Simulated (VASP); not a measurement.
# Ti2TeS (P-3m1) in VASP: single point with PBE

Aim: the single point of Ti2TeS with PBE.

All numbers are computed with VASP 6.6.1; they aren't measurements. Logs are shortened: lines on timing, memory, paths and dates and some standing lists are left out, and cuts for length are marked.

### Step 1. The cell of the first run

It takes space group P-3m1 (No. 164, trigonal). Conventional cell: a = 3.514 Å, b = 3.514 Å, c = 6.892 Å, α = 90.00°, β = 90.00°, γ = 120.00°. Ti (site symmetry 3m) has 3 S at 2.40 Å and 3 Te at 2.96 Å and 3 Ti at 3.28 Å within 3.3 Å. Te (site symmetry -3m) has 6 Ti at 2.96 Å and 2 S at 3.45 Å and 6 Te at 3.51 Å within 3.9 Å. Within 3.2 Å of S (site symmetry -3m) lie 6 Ti at 2.40 Å.

The cell was generated, and may not be a known phase.

### Step 2. Single point, PBE, collinear spin

INCAR reads:

```
  PREC = Accurate
  ENCUT = 500
  EDIFF = 1E-6
  ISMEAR = 0
  SIGMA = 0.15
  LREAL = F
  LASPH = T
  NELM = 200
  ALGO = Normal
  ISIF = 2
  LWAVE = F
  LCHARG = T
  ISPIN = 2
  MAGMOM = 1 1 0 0
  LORBIT = 11
  LMAXMIX = 4
  GGA = PE
  LELF = T
  LVHAR = T
  NBANDS = 30
  GGA_COMPAT = F
```

KPOINTS reads:

```
regular mesh
0
Gamma
  4 4 2
```

POSCAR reads:

```
Ti2TeS
1.0
    3.5139247480      0.0000000000      0.0000000000
   -1.7569623740      3.0431480988      0.0000000000
    0.0000000000      0.0000000000      6.8924156647
Ti Te S
2 1 1
Direct
    0.3333333333      0.6666666667      0.1873033082
    0.6666666667      0.3333333333      0.8126966918
    0.0000000000      0.0000000000      0.5000000000
    0.0000000000      0.0000000000      0.0000000000
```

Potentials or basis: VASP PAW PBE potentials, release 64 (Ti_sv, Te, S).

Run with:

```console
> cat potpaw_PBE.64/Ti_sv/POTCAR potpaw_PBE.64/Te/POTCAR potpaw_PBE.64/S/POTCAR > POTCAR
> mpirun -np 1 vasp_std > vasp.out
```

OUTCAR:

```text
PREC = Accurate
   ENCUT = 500
   EDIFF = 1E-6
   ISMEAR = 0
   LREAL = F
   LASPH = T
   NELM = 200
   ISIF = 2
   ISPIN = 2
   LORBIT = 11
   GGA = PE

 ion  position               nearest neighbor table
   1  0.333  0.667  0.187-   4 2.40   4 2.40   4 2.40   3 2.96   3 2.96   3 2.96
   2  0.667  0.333  0.813-   4 2.40   4 2.40   4 2.40   3 2.96   3 2.96   3 2.96
   3  0.000  0.000  0.500-   1 2.96   2 2.96   2 2.96   1 2.96   2 2.96   1 2.96
   4  0.000  0.000  0.000-   1 2.40   2 2.40   2 2.40   1 2.40   2 2.40   1 2.40

  LATTYP: Found a hexagonal cell.
 ALAT       =     3.5139247480
 C/A-ratio  =     1.9614579591

  Lattice vectors:

 A1 = (   3.5139247480,   0.0000000000,   0.0000000000)
 A2 = (  -1.7569623740,   3.0431480988,   0.0000000000)
 A3 = (   0.0000000000,   0.0000000000,   6.8924156647)

Analysis of symmetry for initial positions (statically):
=====================================================================
 Subroutine PRICEL returns:
 Original cell was already a primitive cell.

 Routine SETGRP: Setting up the symmetry group for a
 hexagonal supercell.

 Subroutine GETGRP returns: Found 12 space group operations
 (whereof 12 operations were pure point group operations)
 out of a pool of 24 trial point group operations.

The static configuration has the point symmetry D_3d.

Analysis of symmetry for dynamics (positions and initial velocities):
=====================================================================
 Subroutine PRICEL returns:
 Original cell was already a primitive cell.

 Routine SETGRP: Setting up the symmetry group for a
 hexagonal supercell.

 Subroutine GETGRP returns: Found 12 space group operations
 (whereof 12 operations were pure point group operations)
 out of a pool of 24 trial point group operations.

The dynamic configuration has the point symmetry D_3d.

Analysis of structural, dynamic, and magnetic symmetry:
=====================================================================
 Subroutine PRICEL returns:
 Original cell was already a primitive cell.

 Routine SETGRP: Setting up the symmetry group for a
 hexagonal supercell.

 Subroutine GETGRP returns: Found 12 space group operations
 (whereof 12 operations were pure point group operations)
 out of a pool of 24 trial point group operations.

The overall configuration has the point symmetry D_3d.

 Subroutine INISYM returns: Found 12 space group operations
 (whereof 12 operations are pure point group operations),
 and found     1 'primitive' translations

----------------------------------------------------------------------------------------

                                     Primitive cell

  volume of cell :      73.7033

  direct lattice vectors                    reciprocal lattice vectors
     3.513924748  0.000000000  0.000000000     0.284582076  0.164303538  0.000000000
    -1.756962374  3.043148099  0.000000000     0.000000000  0.328607076  0.000000000
     0.000000000  0.000000000  6.892415665     0.000000000  0.000000000  0.145087013

  length of vectors
     3.513924748  3.513924748  6.892415665     0.328607076  0.328607076  0.145087013

  position of ions in fractional coordinates (direct lattice)
     0.333333333  0.666666667  0.187303308
     0.666666667  0.333333333  0.812696692
     0.000000000  0.000000000  0.500000000
     0.000000000  0.000000000  0.000000000

  ion indices of the primitive-cell ions
   primitive index   ion index
                 1           1
                 2           2
                 3           3
                 4           4

----------------------------------------------------------------------------------------

 KPOINTS: regular mesh

Automatic generation of k-mesh.
 Grid dimensions read from file:
 generate k-points for:    4    4    2

 Generating k-lattice:

  Cartesian coordinates                     Fractional coordinates (reciprocal lattice)
     0.071145519  0.041075885  0.000000000     0.250000000  0.000000000  0.000000000
     0.000000000  0.082151769  0.000000000     0.000000000  0.250000000  0.000000000
     0.000000000  0.000000000  0.072543506     0.000000000  0.000000000  0.500000000

  Length of vectors
     0.082151769  0.082151769  0.072543506

  Shift w.r.t. Gamma in fractional coordinates (k-lattice)
     0.000000000  0.000000000  0.000000000

 Subroutine IBZKPT returns following result:
 ===========================================

 Found      8 irreducible k-points:

 Following reciprocal coordinates:
            Coordinates               Weight
  0.000000  0.000000  0.000000      1.000000
  0.250000  0.000000  0.000000      6.000000
  0.500000  0.000000  0.000000      3.000000
  0.250000  0.250000  0.000000      6.000000
  0.000000  0.000000  0.500000      1.000000
  0.250000  0.000000  0.500000      6.000000
  0.500000  0.000000  0.500000      3.000000
  0.250000  0.250000  0.500000      6.000000
   k-points           NKPTS =      8   k-points in BZ     NKDIM =      8   number of bands    NBANDS=     30
   number of dos      NEDOS =    301   number of ions     NIONS =      4
   total plane-waves  NPLWV =  39200
   dimension x,y,z NGX =    28 NGY =   28 NGZ =   50
   dimension x,y,z NGXF=    56 NGYF=   56 NGZF=  100
   ions per type =               2   1   1
   NGX,Y,Z   is equivalent  to a cutoff of  13.25, 13.25, 12.06 a.u.
   NGXF,Y,Z  is equivalent  to a cutoff of  26.49, 26.49, 24.12 a.u.
 SYSTEM =  unknown system
   PREC   = accura    normal or accurate (medium, high low for compatibility)
   ISTART =      0    job   : 0-new  1-cont  2-samecut
   ICHARG =      2    charge: 1-file 2-atom 10-const
   ISPIN  =      2    spin polarized calculation?
   LNONCOLLINEAR =      F non collinear calculations
   LSORBIT =      F    spin-orbit coupling
   LASPH  =      T    aspherical Exc in radial PAW
   ENCUT  =  500.0 eV  36.75 Ry    6.06 a.u.   6.41  6.41 12.57*2*pi/ulx,y,z
   NELM   =    200;   NELMIN=  2; NELMDL= -5     # of ELM steps
   EDIFF  = 0.1E-05   stopping-criterion for ELM
   LREAL  =      F    real-space projection
   EDIFFG = 0.1E-04   stopping-criterion for IOM
   NSW    =      0    number of steps for IOM
   IBRION =     -1    ionic relax: 0-MD 1-quasi-New 2-CG
   NFREE  =      0    steps in history (QN), initial steepest desc. (CG)
   ISIF   =      2    stress and relaxation
   ISYM   =      2    0-nonsym 1-usesym 2-fastsym
   POTIM  = 0.5000    time-step for ionic-motion
   TEBEG  =    0.0;   TEEND  =   0.0 temperature during run
   PSTRESS=    0.0 pullay stress
   NELECT =      36.0000    total number of electrons
   NUPDOWN=      -1.0000    fix difference up-down
   EMIN   =  10.00;   EMAX   =-10.00  energy-range for DOS
   EFERMI =   0.00;   METHOD = LEGACY
   ISMEAR =     0;   SIGMA  =   0.15  broadening in eV -4-tet -1-fermi 0-gaus
   EFERMI_NEDOS =   21; number of points for ismear=-14 and -15
   IALGO  =     38    algorithm
   IMIX   =      4    mixing-type and parameters
     AMIX     =   0.40;   BMIX     =  1.00
     AMIX_MAG =   1.60;   BMIX_MAG =  1.00
  volume/ion in A,a.u.               =      18.43       124.34
  Fermi-wavevector in a.u.,A,eV,Ry     =   1.289278  2.436383 22.616127  1.662238
  Thomas-Fermi vector in A             =   2.421181
   LORBIT       =     11    0 simple, 1 ext, 2 COOP (PROOUT), +10 PAW based schemes
   GGA     = PE    functional components
   LHFCALC =     F    Hartree Fock is set to
   AEXX    =    0.0000 exact exchange contribution
   IVDW    =     0    specifies the selected vdW correction
   LEPSILON=     F    determine dielectric tensor
   LRPA    =     F    only Hartree local field effects (RPA)
 spin polarized calculation
 Gauss-broadening in eV      SIGMA  =   0.15
  energy-cutoff  :      500.00
  volume of cell :       73.70
 maximum number of plane-waves:      1886
 NGX is ok and might be reduce to    28

 number of electron      35.9999998 magnetization       0.0087630

 number of electron      35.9999998 magnetization      -0.0004504

 Free energy of the ion-electron system (eV)
  ---------------------------------------------------
  ext. energy  EPLUGINS =         0.00000000
  ---------------------------------------------------
  free energy    TOTEN  =       -26.35509854 eV

  energy without entropy =      -26.29909990  energy(sigma->0) =      -26.32709922

 E-fermi :   9.5717     XC(G=0): -11.1315

 val. band max:        9.5443630390   @ k =   0.2500   0.2500   0.0000
 cond. band min:       9.6019601617   @ k =   0.0000   0.0000   0.5000
 fundamental gap:      0.0575971227
 Fermi energy:         9.5717230204

 spin component 1

 k-point     1 :       0.0000    0.0000    0.0000
  band No.  band energies     occupation
      1     -47.8030      1.00000
      2     -47.7866      1.00000
      3     -24.1818      1.00000
      4     -24.0658      1.00000
      5     -24.0658      1.00000
      6     -24.0474      1.00000
[... 253 lines left out ...]
     29      15.9980      0.00000
     30      16.6183      0.00000
 Fermi energy:         9.5717230204

 spin component 2

 k-point     1 :       0.0000    0.0000    0.0000
  band No.  band energies     occupation
      1     -47.8032      1.00000
      2     -47.7867      1.00000
      3     -24.1819      1.00000
      4     -24.0659      1.00000
      5     -24.0659      1.00000
      6     -24.0475      1.00000
[... 253 lines left out ...]
     29      15.9979      0.00000
     30      16.6182      0.00000

------------------------ aborting loop because EDIFF is reached ----------------------------------------

  FORCE on cell =-STRESS in cart. coord.  units (eV):
  Direction    XX          YY          ZZ          XY          YZ          ZX
  --------------------------------------------------------------------------------------
  -------------------------------------------------------------------------------------
  Total        0.0416211      0.0416211     -0.0294743      0.0000000      0.0000000     -0.0000000
  in kB        0.9047683      0.9047683     -0.6407183      0.0000000      0.0000000     -0.0000000
  external PRESSURE =       0.3896061 kB  Pullay stress =       0.0000000 kB

 VOLUME and BASIS-vectors are now :
 -----------------------------------------------------------------------------
  energy-cutoff  :      500.00
  volume of cell :       73.70
      direct lattice vectors                 reciprocal lattice vectors
     3.513924748  0.000000000  0.000000000     0.284582076  0.164303538  0.000000000
    -1.756962374  3.043148099  0.000000000     0.000000000  0.328607076  0.000000000
     0.000000000  0.000000000  6.892415665     0.000000000  0.000000000  0.145087013

 POSITION                                       TOTAL-FORCE (eV/Angst)
 -----------------------------------------------------------------------------------
     -0.00000      2.02877      1.29097        -0.000000     -0.000000      0.040845
      1.75696      1.01438      5.60144        -0.000000      0.000000     -0.040845
      0.00000      0.00000      3.44621         0.000000      0.000000      0.000000
      0.00000      0.00000      0.00000         0.000000      0.000000      0.000000
 -----------------------------------------------------------------------------------
    total drift:                                0.000000     -0.000000      0.000000

  FREE ENERGIE OF THE ION-ELECTRON SYSTEM (eV)
  ---------------------------------------------------
  free  energy   TOTEN  =       -26.3550985419 eV

  energy  without entropy=      -26.2990998971  energy(sigma->0) =      -26.32709922

 total charge

# of ion       s       p       d       tot
------------------------------------------
    1        2.140   6.097   2.022  10.260
    2        2.140   6.097   2.022  10.260
    3        1.369   2.003   0.056   3.428
    4        1.313   2.471   0.000   3.784
--------------------------------------------------
tot          6.962  16.669   4.101  27.732

 magnetization (x)

# of ion       s       p       d       tot
------------------------------------------
    1       -0.000  -0.000  -0.000  -0.000
    2       -0.000  -0.000  -0.000  -0.000
    3        0.000   0.000  -0.000   0.000
    4        0.000   0.000   0.000   0.000
--------------------------------------------------
tot          0.000   0.000  -0.000  -0.000
```

Run time: 57 s. Hardware: 1 thread of Intel Xeon 8481C, shared host; peak memory 0.23 GiB.

Results:

- Free energy: -26.3551 eV
- Pressure: 0.0 GPa
- Largest force: 0.041 eV/Å
- Band gap on the k mesh: zero (filled and empty bands overlap)
- Net moment: 0.00 μB per cell
- Valence electrons inside the program's atomic spheres: Ti 10.26; Te 3.43; S 3.78

Forces on the atoms (eV/Å):
```
Ti   0.000  0.000  0.041
Ti   0.000  0.000 -0.041
Te   0.000  0.000  0.000
S    0.000  0.000  0.000
```

Stress tensor (GPa, compression positive):
```
 0.09  0.00  0.00
 0.00  0.09  0.00
 0.00  0.00 -0.06
```

Caveat: the k points lie up to 0.52 Å⁻¹ apart; spin-orbit coupling is left out, which moves the levels of the heavy elements.

The gap in the log of VASP goes by the Fermi energy; the results here count the filled bands.